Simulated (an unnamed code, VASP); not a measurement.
**CuSn3: VASP beside the unnamed code**

INCAR

```
ALGO = Fast
EDIFF = 1E-6
ENCUT = 520
GGA = CA
ISIF = 2
ISMEAR = -1
LASPH = True
LCHARG = False
LREAL = False
LWAVE = False
NBANDS = 34
NELM = 60
PREC = Accurate
SIGMA = 0.05
```

File KPOINTS:

```
k-points
0
Gamma
  8 8 8
```

File POSCAR:

```
CuSn3
1.0
   -2.2096303296      2.2096303296      4.8048756061
    2.2096303296     -2.2096303296      4.8048756061
    2.2096303296      2.2096303296     -4.8048756061
Sn Cu
3 1
Direct
    0.5000000000      0.5000000000      0.0000000000
    0.2500000000      0.7500000000      0.5000000000
    0.7500000000      0.2500000000      0.5000000000
    0.0000000000      0.0000000000      0.0000000000
```

The input input.yaml:

```yaml
crystal:
  lattice:
    - [-2.2096303296, 2.2096303296, 4.8048756061]
    - [2.2096303296, -2.2096303296, 4.8048756061]
    - [2.2096303296, 2.2096303296, -4.8048756061]
  atoms:
    - { symbol: Sn, position: [0.5, 0.5, 0.0] }
    - { symbol: Sn, position: [0.25, 0.75, 0.5] }
    - { symbol: Sn, position: [0.75, 0.25, 0.5] }
    - { symbol: Cu, position: [0.0, 0.0, 0.0] }
kpoints:
  mp_grid: { grid: [8, 8, 8] }
scf:
  occupations: { method: fermi_dirac, width: 0.05 }
hamiltonian:
  xc: lda
  pseudopotentials: { kind: all_electron, lapw: { basis_error: 0.002 } }
output:
  forces: true
  stress: true
  eigenvalues: true
```

Change from the starting cell: volume scaled by 0.96.

Alike in both runs: task single point; functional LDA; k mesh 8 × 8 × 8; occupations fermi-dirac, width 0.05 eV; no spin polarisation.

|  | VASP | unnamed code |
| --- | --- | --- |
| version | VASP 6.6.1 | unnamed code |
| potentials or method | VASP PAW LDA potentials, release 64 (Sn_d, Cu), cutoff 520 eV | all-electron LAPW, scalar-relativistic |

```tsv
	VASP	unnamed code	unnamed code less VASP
gap on the k mesh at the Fermi level (eV)	none	none	-
pressure (GPa)	-3.8	-3.9	-0.03
traceless stress, the component that is largest in VASP (GPa)	-0.10	-0.14	-0.038
```

LDA's correlation is that of Perdew and Zunger in VASP and of Perdew and Wang (1992) in the unnamed code. A gap of «none» marks a metal or a gap that the smearing closes. The unnamed code ran all-electron here, and VASP with PAW potentials.

Run times:

- unnamed code: 26 s of wall time on 2 threads of an Arm Neoverse V2, started by `dft run input.yaml --threads 2 --pin off --max-ram 8192MiB --backend cpu --events-out ev --progress --plain --runs-dir out`.

Each time is that of a single run on a host shared with other jobs, which can slow it. A run may also have computed things that aren't shown. The unnamed code was a development build.
